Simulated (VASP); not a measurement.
Here is a VASP 6.6.1 calculation.

File POSCAR:

```
BN
1.0
    2.5439500013      0.0000000000      0.0000000000
   -1.2719750007      2.2031253271      0.0000000000
    0.0000000000      0.0000000000      4.2078153363
B N
2 2
Direct
    0.3333333333      0.6666666667      0.0002034648
    0.6666666667      0.3333333333      0.5002034648
    0.3333333333      0.6666666667      0.3747965352
    0.6666666667      0.3333333333      0.8747965352
```

INCAR.step1

```
ALGO = Normal ; EDIFF = 1E-5
ENCUT = 660 ; GGA = PE
GGA_COMPAT = False ; ISMEAR = 0
LASPH = True ; LCHARG = False
LREAL = False ; LWAVE = True
NBANDS = 16 ; NELM = 120
PREC = Accurate ; SIGMA = 0.01
```

The input INCAR.step2:

```
ALGO = Normal ; EDIFF = 1E-6
ENCUT = 660 ; GGA_COMPAT = False
ISIF = 2 ; ISMEAR = 0
ISTART = 1 ; LASPH = True
LCHARG = False ; LMIXTAU = True
LREAL = False ; LWAVE = False
METAGGA = R2SCAN ; NBANDS = 16
NELM = 120 ; PREC = Accurate
SIGMA = 0.01
```

Contents of KPOINTS:

```
k-points
0
Gamma
  6 6 2
```

Potentials or basis: VASP PAW PBE potentials, release 64 (B, N).

Launch:

```console
$ cat potpaw_PBE.64/B/POTCAR potpaw_PBE.64/N/POTCAR > POTCAR
$ cp INCAR.step1 INCAR
$ mpirun -np 1 vasp_std > vasp.out
$ cp INCAR.step2 INCAR
$ mpirun -np 1 vasp_std > vasp.out
```

(1) What does it give for the largest force?

(2) What does it give for the pressure?

(3) Estimate the band gap on the k mesh.

Answers

(1) 0.043 eV/Å.

(2) 1.3 GPa.

(3) 5.72 eV (least direct gap 8.99 eV).

Caveat: the k points lie up to 0.75 Å⁻¹ apart; the structure was generated, so it needn't be the stable form of BN; the PAW data sets were made with another functional, which shifts forces and pressure a little.

The r2SCAN single point behind this (4 atoms in its input) took 55 s on one MPI rank of Intel Xeon 8481C. The host was shared with other jobs, which can slow a run.
